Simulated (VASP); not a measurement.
# ZrS (Fm-3m) in VASP: notebook

ZrS is run at these levels: r2SCAN; tasks: single point, relaxation of cell and atoms, relaxation of the atoms.

Everything below comes from runs of VASP 6.6.1. Logs are shortened: lines on timing, memory, paths and dates and some standing lists are left out, and cuts for length are marked.

## (1) The cell of the first run

The structure is cubic, space group Fm-3m (No. 225). The conventional cell has a = 5.295 Å, b = 5.295 Å, c = 5.295 Å, α = 90.00°, β = 90.00°, γ = 90.00°. Within 3.5 Å of Zr (site symmetry m-3m) lie 6 S at 2.65 Å. S (site symmetry m-3m) has 6 Zr at 2.65 Å within 3.5 Å.

## (2) Single point, r2SCAN

Contents of POSCAR:

```
ZrS
1.0
    0.0000000000      2.6475373500      2.6475373500
    2.6475373500      0.0000000000      2.6475373500
    2.6475373500      2.6475373500      0.0000000000
Zr S
1 1
Direct
    0.0000000000      0.0000000000      0.0000000000
    0.5000000000      0.5000000000      0.5000000000
```

Contents of INCAR.step1:

```
PREC     = Accurate       # precision mode
ENCUT    = 520            # plane-wave cutoff, eV
ISMEAR   = -1             # smearing method
SIGMA    = 0.1            # smearing width, eV
LREAL    = False          # projectors in reciprocal space
LASPH    = True           # aspherical terms in the spheres
NELM     = 80             # most SCF steps
NBANDS   = 16             # bands
GGA      = PE             # functional
ALGO     = Normal         # electronic algorithm
EDIFF    = 1E-4           # SCF threshold, eV
LWAVE    = True           # write WAVECAR
LCHARG   = False          # write CHGCAR
```

Contents of INCAR.step2:

```
PREC     = Accurate       # precision mode
ENCUT    = 520            # plane-wave cutoff, eV
EDIFF    = 1E-6           # SCF threshold, eV
ISMEAR   = -1             # smearing method
SIGMA    = 0.1            # smearing width, eV
LREAL    = False          # projectors in reciprocal space
LASPH    = True           # aspherical terms in the spheres
NELM     = 80             # most SCF steps
ALGO     = Normal         # electronic algorithm
ISIF     = 2              # what is computed and relaxed
LWAVE    = False          # write WAVECAR
LCHARG   = True           # write CHGCAR
METAGGA  = R2SCAN         # meta-GGA
LMIXTAU  = True         
LELF     = True           # ELF
LVHAR    = True         
NBANDS   = 16             # bands
ISTART   = 1
```

Contents of KPOINTS:

```
regular mesh
0
Gamma
  11 11 11
```

Potentials or basis: VASP PAW PBE potentials, release 64 (Zr_sv, S).

On the command line:

```sh
$ cat potpaw_PBE.64/Zr_sv/POTCAR potpaw_PBE.64/S/POTCAR > POTCAR
$ cp INCAR.step1 INCAR
$ mpirun -np 1 vasp_std > vasp.out
$ cp INCAR.step2 INCAR
$ mpirun -np 1 vasp_std > vasp.out
```

OUTCAR:

```text
PREC = Accurate
   ENCUT = 520
   EDIFF = 1E-6
   ISMEAR = -1
   LREAL = False
   LASPH = True
   NELM = 80
   ISIF = 2
   METAGGA = R2SCAN
   ISTART = 1

 ion  position               nearest neighbor table
   1  0.000  0.000  0.000-   2 2.65   2 2.65   2 2.65   2 2.65   2 2.65   2 2.65
   2  0.500  0.500  0.500-   1 2.65   1 2.65   1 2.65   1 2.65   1 2.65   1 2.65

  LATTYP: Found a face centered cubic cell.
 ALAT       =     5.2950747000

  Lattice vectors:

 A1 = (   0.0000000000,   2.6475373500,   2.6475373500)
 A2 = (   2.6475373500,   0.0000000000,   2.6475373500)
 A3 = (   2.6475373500,   2.6475373500,   0.0000000000)

Analysis of symmetry for initial positions (statically):
=====================================================================
 Subroutine PRICEL returns:
 Original cell was already a primitive cell.

 Routine SETGRP: Setting up the symmetry group for a
 face centered cubic supercell.

 Subroutine GETGRP returns: Found 48 space group operations
 (whereof 48 operations were pure point group operations)
 out of a pool of 48 trial point group operations.

The static configuration has the point symmetry O_h .

Analysis of symmetry for dynamics (positions and initial velocities):
=====================================================================
 Subroutine PRICEL returns:
 Original cell was already a primitive cell.

 Routine SETGRP: Setting up the symmetry group for a
 face centered cubic supercell.

 Subroutine GETGRP returns: Found 48 space group operations
 (whereof 48 operations were pure point group operations)
 out of a pool of 48 trial point group operations.

The dynamic configuration has the point symmetry O_h .

 Subroutine INISYM returns: Found 48 space group operations
 (whereof 48 operations are pure point group operations),
 and found     1 'primitive' translations

----------------------------------------------------------------------------------------

                                     Primitive cell

  volume of cell :      37.1156

  direct lattice vectors                    reciprocal lattice vectors
     0.000000000  2.647537350  2.647537350    -0.188854748  0.188854748  0.188854748
     2.647537350  0.000000000  2.647537350     0.188854748 -0.188854748  0.188854748
     2.647537350  2.647537350  0.000000000     0.188854748  0.188854748 -0.188854748

  length of vectors
     3.744183227  3.744183227  3.744183227     0.327106019  0.327106019  0.327106019

  position of ions in fractional coordinates (direct lattice)
     0.000000000  0.000000000  0.000000000
     0.500000000  0.500000000  0.500000000

  ion indices of the primitive-cell ions
   primitive index   ion index
                 1           1
                 2           2

----------------------------------------------------------------------------------------

 KPOINTS: regular mesh

Automatic generation of k-mesh.
 Grid dimensions read from file:
 generate k-points for:   11   11   11

 Generating k-lattice:

  Cartesian coordinates                     Fractional coordinates (reciprocal lattice)
    -0.017168613  0.017168613  0.017168613     0.090909091  0.000000000  0.000000000
     0.017168613 -0.017168613  0.017168613     0.000000000  0.090909091  0.000000000
     0.017168613  0.017168613 -0.017168613     0.000000000  0.000000000  0.090909091

  Length of vectors
     0.029736911  0.029736911  0.029736911

  Shift w.r.t. Gamma in fractional coordinates (k-lattice)
     0.000000000  0.000000000  0.000000000

 Subroutine IBZKPT returns following result:
 ===========================================

 Found     56 irreducible k-points:

 Following reciprocal coordinates:
            Coordinates               Weight
  0.000000  0.000000  0.000000      1.000000
  0.090909  0.000000  0.000000      8.000000
  0.181818  0.000000  0.000000      8.000000
  0.272727  0.000000  0.000000      8.000000
  0.363636  0.000000  0.000000      8.000000
  0.454545  0.000000  0.000000      8.000000
[... 16 lines left out ...]
 -0.272727  0.181818  0.000000     24.000000
 -0.181818  0.181818  0.000000     12.000000
 [... further k-points ...]
   k-points           NKPTS =     56   k-points in BZ     NKDIM =     56   number of bands    NBANDS=     16
   number of dos      NEDOS =    301   number of ions     NIONS =      2
   total plane-waves  NPLWV =  21952
   dimension x,y,z NGX =    28 NGY =   28 NGZ =   28
   dimension x,y,z NGXF=    56 NGYF=   56 NGZF=   56
   ions per type =               1   1
   NGX,Y,Z   is equivalent  to a cutoff of  12.43, 12.43, 12.43 a.u.
   NGXF,Y,Z  is equivalent  to a cutoff of  24.86, 24.86, 24.86 a.u.
 SYSTEM =  unknown system
   PREC   = accura    normal or accurate (medium, high low for compatibility)
   ISTART =      1    job   : 0-new  1-cont  2-samecut
   ICHARG =      0    charge: 1-file 2-atom 10-const
   ISPIN  =      1    spin polarized calculation?
   LNONCOLLINEAR =      F non collinear calculations
   LSORBIT =      F    spin-orbit coupling
   LASPH  =      T    aspherical Exc in radial PAW
   ENCUT  =  520.0 eV  38.22 Ry    6.18 a.u.   6.96  6.96  6.96*2*pi/ulx,y,z
   NELM   =     80;   NELMIN=  2; NELMDL=  0     # of ELM steps
   EDIFF  = 0.1E-05   stopping-criterion for ELM
   LREAL  =      F    real-space projection
   EDIFFG = 0.1E-04   stopping-criterion for IOM
   NSW    =      0    number of steps for IOM
   IBRION =     -1    ionic relax: 0-MD 1-quasi-New 2-CG
   NFREE  =      0    steps in history (QN), initial steepest desc. (CG)
   ISIF   =      2    stress and relaxation
   ISYM   =      2    0-nonsym 1-usesym 2-fastsym
   POTIM  = 0.5000    time-step for ionic-motion
   TEBEG  =    0.0;   TEEND  =   0.0 temperature during run
   PSTRESS=    0.0 pullay stress
   NELECT =      18.0000    total number of electrons
   NUPDOWN=      -1.0000    fix difference up-down
   EMIN   =  10.00;   EMAX   =-10.00  energy-range for DOS
   EFERMI =   0.00;   METHOD = LEGACY
   ISMEAR =    -1;   SIGMA  =   0.10  broadening in eV -4-tet -1-fermi 0-gaus
   EFERMI_NEDOS =   21; number of points for ismear=-14 and -15
   IALGO  =     38    algorithm
   IMIX   =      4    mixing-type and parameters
     AMIX     =   0.40;   BMIX     =  1.00
     AMIX_MAG =   1.60;   BMIX_MAG =  1.00
  volume/ion in A,a.u.               =      18.56       125.23
  Fermi-wavevector in a.u.,A,eV,Ry     =   1.286215  2.430594 22.508785  1.654349
  Thomas-Fermi vector in A             =   2.418303
   LORBIT       =      0    0 simple, 1 ext, 2 COOP (PROOUT), +10 PAW based schemes
   METAGGA = R2SCAN    functional components
   LHFCALC =     F    Hartree Fock is set to
   AEXX    =    0.0000 exact exchange contribution
   IVDW    =     0    specifies the selected vdW correction
   LEPSILON=     F    determine dielectric tensor
   LRPA    =     F    only Hartree local field effects (RPA)
 non-spin polarized calculation
  energy-cutoff  :      520.00
  volume of cell :       37.12
 maximum number of plane-waves:      1011
   NGX = 13   NGY = 13   NGZ = 13

 number of electron      18.0000002 magnetization

 Free energy of the ion-electron system (eV)
  ---------------------------------------------------
  ext. energy  EPLUGINS =         0.00000000
  ---------------------------------------------------
  free energy    TOTEN  =       -33.87629792 eV

  energy without entropy =      -33.82553271  energy(sigma->0) =      -33.85091532

 E-fermi :  10.6309     XC(G=0): -11.8224

 val. band max:       10.6127619460   @ k =   0.2727   0.1818   0.0909
 cond. band min:      10.6375614759   @ k =  -0.4545   0.1818   0.0000
 fundamental gap:      0.0247995299
 Fermi energy:        10.6309219055

 k-point     1 :       0.0000    0.0000    0.0000
  band No.  band energies     occupation
      1     -41.3045      2.00000
      2     -18.5844      2.00000
      3     -18.5844      2.00000
      4     -18.5844      2.00000
      5      -6.0520      2.00000
      6       6.6442      2.00000
[... 8 lines left out ...]
     15      18.3132      0.00000
     16      22.8746      0.00000

 k-point     2 :       0.0909    0.0000    0.0000
  band No.  band energies     occupation
      1     -41.3026      2.00000
      2     -18.6109      2.00000
      3     -18.5866      2.00000
      4     -18.5866      2.00000
      5      -5.9511      2.00000
      6       6.0781      2.00000
[... 8 lines left out ...]
     15      18.6239      0.00000
     16      22.2779      0.00000

 k-point     3 :       0.1818    0.0000    0.0000
  band No.  band energies     occupation
      1     -41.2976      2.00000
      2     -18.6811      2.00000
      3     -18.5925      2.00000
      4     -18.5925      2.00000
      5      -5.6704      2.00000
      6       4.9433      2.00000
[... 8 lines left out ...]
     15      19.0442      0.00000
     16      21.3587      0.00000

 k-point     4 :       0.2727    0.0000    0.0000
  band No.  band energies     occupation
      1     -41.2909      2.00000
      2     -18.7710      2.00000
      3     -18.6002      2.00000
      4     -18.6001      2.00000
      5      -5.2742      2.00000
      6       3.7874      2.00000
[... 8 lines left out ...]
     15      18.8217      0.00000
     16      19.7739      0.00000

 k-point     5 :       0.3636    0.0000    0.0000
  band No.  band energies     occupation
      1     -41.2848      2.00000
      2     -18.8517      2.00000
      3     -18.6072      2.00000
      4     -18.6072      2.00000
      5      -4.8705      2.00000
      6       2.8568      2.00000
[... 8 lines left out ...]
     15      18.1836      0.00000
     16      18.1836      0.00000

 k-point     6 :       0.4545    0.0000    0.0000
  band No.  band energies     occupation
      1     -41.2811      2.00000
      2     -18.8989      2.00000
      3     -18.6114      2.00000
      4     -18.6114      2.00000
      5      -4.6050      2.00000
      6       2.3267      2.00000
[... 8 lines left out ...]
     15      16.9247      0.00000
     16      16.9247      0.00000
[... 267 lines left out ...]
 k-point    21 :      -0.4545    0.1818    0.0000
  band No.  band energies     occupation
      1     -41.2778      2.00000
      2     -18.8644      2.00000
      3     -18.6676      2.00000
      4     -18.6294      2.00000
      5      -4.7149      2.00000
      6       2.7775      2.00000
[... 8 lines left out ...]
     15      17.4887      0.00000
     16      18.4467      0.00000

 k-point    22 :      -0.3636    0.1818    0.0000
  band No.  band energies     occupation
      1     -41.2790      2.00000
      2     -18.8516      2.00000
      3     -18.6752      2.00000
      4     -18.6185      2.00000
      5      -4.7440      2.00000
      6       2.7933      2.00000
[... 8 lines left out ...]
     15      17.8729      0.00000
     16      18.3894      0.00000

 k-point    23 :      -0.2727    0.1818    0.0000
  band No.  band energies     occupation
      1     -41.2831      2.00000
      2     -18.8115      2.00000
      3     -18.6691      2.00000
      4     -18.6058      2.00000
      5      -4.9365      2.00000
      6       3.0982      2.00000
[... 8 lines left out ...]
     15      18.3113      0.00000
     16      19.0020      0.00000

 k-point    24 :      -0.1818    0.1818    0.0000
  band No.  band energies     occupation
      1     -41.2887      2.00000
      2     -18.7606      2.00000
      3     -18.6468      2.00000
      4     -18.5953      2.00000
      5      -5.2172      2.00000
      6       3.6437      2.00000
[... 8 lines left out ...]
     15      18.8552      0.00000
     16      19.0873      0.00000

 [... further k-points ...]

------------------------ aborting loop because EDIFF is reached ----------------------------------------

  FORCE on cell =-STRESS in cart. coord.  units (eV):
  Direction    XX          YY          ZZ          XY          YZ          ZX
  --------------------------------------------------------------------------------------
  -------------------------------------------------------------------------------------
  Total       -1.1520829     -1.1520829     -1.1520829     -0.0000000     -0.0000000      0.0000000
  in kB      -49.7322405    -49.7322405    -49.7322405     -0.0000000     -0.0000000      0.0000000
  external PRESSURE =     -49.7322405 kB  Pullay stress =       0.0000000 kB

 VOLUME and BASIS-vectors are now :
 -----------------------------------------------------------------------------
  energy-cutoff  :      520.00
  volume of cell :       37.12
      direct lattice vectors                 reciprocal lattice vectors
     0.000000000  2.647537350  2.647537350    -0.188854748  0.188854748  0.188854748
     2.647537350  0.000000000  2.647537350     0.188854748 -0.188854748  0.188854748
     2.647537350  2.647537350  0.000000000     0.188854748  0.188854748 -0.188854748

 POSITION                                       TOTAL-FORCE (eV/Angst)
 -----------------------------------------------------------------------------------
      0.00000      0.00000      0.00000         0.000000      0.000000      0.000000
      2.64754      2.64754      2.64754         0.000000      0.000000     -0.000000
 -----------------------------------------------------------------------------------
    total drift:                                0.000000      0.000000      0.000000

  FREE ENERGIE OF THE ION-ELECTRON SYSTEM (eV)
  ---------------------------------------------------
  free  energy   TOTEN  =       -33.8762979214 eV

  energy  without entropy=      -33.8255327142  energy(sigma->0) =      -33.85091532
```

It took 2.1 min on 1 thread of Intel Xeon 8259CL, shared host; peak memory 0.18 GiB.

Results:

- Free energy: -33.8763 eV
- Pressure: -5.0 GPa
- Band gap on the k mesh: zero (bands 9 and 10 overlap by 2.67 eV)

Caveat: the cell stands under tension; the PAW data sets were made with another functional, which shifts forces and pressure a little.

(Continued in part 2 of 2.)

The gap in the log of VASP goes by the Fermi energy; the results here count the filled bands.